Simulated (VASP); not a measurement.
Here is a VASP 6.6.1 calculation.

File POSCAR:

```
RbCl
1.0
    0.0000000000      3.2740000000      3.2740000000
    3.2740000000      0.0000000000      3.2740000000
    3.2740000000      3.2740000000      0.0000000000
Rb Cl
1 1
Direct
    0.0000000000      0.0000000000      0.0000000000
    0.5000000000      0.5000000000      0.5000000000
```

File INCAR.step1:

```
SYSTEM = RbCl
PREC = Accurate
ENCUT = 400
EDIFF = 1E-5
ISMEAR = 1
SIGMA = 0.005
LREAL = .FALSE.
LASPH = .TRUE.
NELM = 200
ALGO = Normal
ISIF = 2
LWAVE = .TRUE.
MAGMOM = 0 0 0 0 0 0
LORBIT = 11
LSORBIT = .TRUE.
GGA_COMPAT = .FALSE.
LORBMOM = .TRUE.
NBANDS = 28
GGA = PE
```

Contents of INCAR.step2:

```
SYSTEM = RbCl
PREC = Accurate
ENCUT = 400
EDIFF = 1E-6
ISMEAR = 1
SIGMA = 0.005
LREAL = .FALSE.
LASPH = .TRUE.
NELM = 200
ALGO = Normal
ISIF = 2
LWAVE = .FALSE.
LCHARG = .TRUE.
MAGMOM = 0 0 0 0 0 0
LORBIT = 11
LSORBIT = .TRUE.
GGA_COMPAT = .FALSE.
LORBMOM = .TRUE.
GGA = PE
LHFCALC = .TRUE.
AEXX = 0.25
PRECFOCK = Normal
LVHAR = .TRUE.
NBANDS = 28
ISTART = 1
```

The input KPOINTS:

```
regular mesh
0
G
  4 4 4
  0 0 0
```

Potentials or basis: VASP PAW PBE potentials, release 64 (Rb_sv, Cl).

The run is started by

```sh
$ cat potpaw_PBE.64/Rb_sv/POTCAR potpaw_PBE.64/Cl/POTCAR > POTCAR
$ cp INCAR.step1 INCAR
$ mpirun -np 1 vasp_ncl > vasp.out
$ cp INCAR.step2 INCAR
$ mpirun -np 1 vasp_ncl > vasp.out
```

(1) Predict the net moment.

(2) Estimate the pressure.

## Answers

(1) 0.00 μB per cell.

(2) 0.8 GPa.

Caveat: the k points lie up to 0.42 Å⁻¹ apart; the PAW data sets were made with another functional, which shifts forces and pressure a little.

Run time: a run of the PBE0 single point with spin-orbit coupling behind this (2 atoms in its input) needed 37 min of wall time on one MPI rank of Intel Xeon Platinum 8259CL (Skylake/Cascade Lake). The host was shared, so the time is rough.
